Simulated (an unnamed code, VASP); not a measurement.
Hf2C in VASP and in the unnamed code

The input INCAR:

```
PREC     = Accurate       # precision mode
ENCUT    = 600            # plane-wave cutoff, eV
EDIFF    = 1E-7           # SCF threshold, eV
ISMEAR   = 0              # smearing method
SIGMA    = 0.1            # smearing width, eV
LREAL    = False          # projectors in reciprocal space
LASPH    = True           # aspherical terms in the spheres
NELM     = 80             # most SCF steps
ALGO     = Normal         # electronic algorithm
ISIF     = 3              # what is computed and relaxed
LWAVE    = False          # write WAVECAR
LCHARG   = False          # write CHGCAR
GGA      = PE             # functional
IBRION   = 2              # ionic algorithm
NSW      = 90             # ionic steps
EDIFFG   = -0.04          # ionic threshold
```

Contents of KPOINTS:

```
Automatic mesh
0
Gamma
  6 6 4
```

The input POSCAR:

```
Hf2C
1.0
    3.6043980271      0.0000000000      0.0000000000
   -1.8021990136      3.1215002569      0.0000000000
    0.0000000000      0.0000000000      3.8917918898
Hf C
2 1
Direct
    0.3333333333      0.6666666667      0.5000000000
    0.6666666667      0.3333333333      0.5000000000
    0.0000000000      0.0000000000      0.0000000000
```

Input for the unnamed code:

```yaml
crystal:
  lattice:
    - [3.6043980271, 0.0, 0.0]
    - [-1.8021990136, 3.1215002569, 0.0]
    - [0.0, 0.0, 3.8917918898]
  atoms:
    - { symbol: Hf, position: [0.3333333333, 0.6666666667, 0.5] }
    - { symbol: Hf, position: [0.6666666667, 0.3333333333, 0.5] }
    - { symbol: C, position: [0.0, 0.0, 0.0] }
basis:
  ecutwfc: 420
kpoints:
  mp_grid: { grid: [6, 6, 4] }
hamiltonian:
  xc: pbe
scf:
  occupations: { method: gaussian, width: 0.1 }
  lower_state_search: "off"
output:
  forces: true
  stress: true
  eigenvalues: true
relax:
  adjacent_minimum: "off"
  f_tol: 0.04
  max_steps: 70
  cell: { stress_tol: 0.4 }
```

Alike in both runs: task relaxation of cell and atoms; functional PBE; k mesh 6 × 6 × 4; occupations gaussian, width 0.1 eV; no spin polarisation.

```csv
,VASP,unnamed code
version,VASP 6.6.1,unnamed code
potentials or method,"VASP PAW PBE potentials, release 64 (Hf_pv, C), cutoff 600 eV","scalar-relativistic, plane waves, PAW"
valence electrons in the cell,24,56
```

|  | VASP | unnamed code | unnamed code less VASP |
| --- | --- | --- | --- |
| gap on the k mesh at the Fermi level, each at its own relaxed structure (eV) | none | none | - |
| relaxed volume (Å³/atom) | 16.88 | 17.12 | +0.238 |
| relaxed cell length with the largest relative difference (Å) | 4.594 | 4.621 | +0.0272 |

A gap of «none» marks a metal or a gap that the smearing closes. VASP's potentials hold 24 valence electrons a cell and the unnamed code's 56, so a difference there can come from the potentials and not from the codes.

The k mesh is coarse, so the values compare programs but aren't converged. Neither program's run includes spin-orbit coupling. Noted on VASP's run: the volume moved by over 15 %.

Cost of the runs:

|  | VASP | unnamed code |
| --- | --- | --- |
| wall time | not given | 78 s |
| run on | 1 core | 1 thread |
| processor | Intel Xeon 8259CL | Intel Xeon Platinum 8259CL (Skylake/Cascade Lake) |
| launch command | `mpirun -np 1 vasp_std > vasp.out` | `dft run input.yaml --threads 1 --pin off --max-ram 2560MiB --backend cpu --events-out ev --progress --plain --runs-dir out` |

Each run was timed once on a shared host, so it is rough. The unnamed code's time covers its whole relaxation, of 15 steps. The unnamed code was a development build.
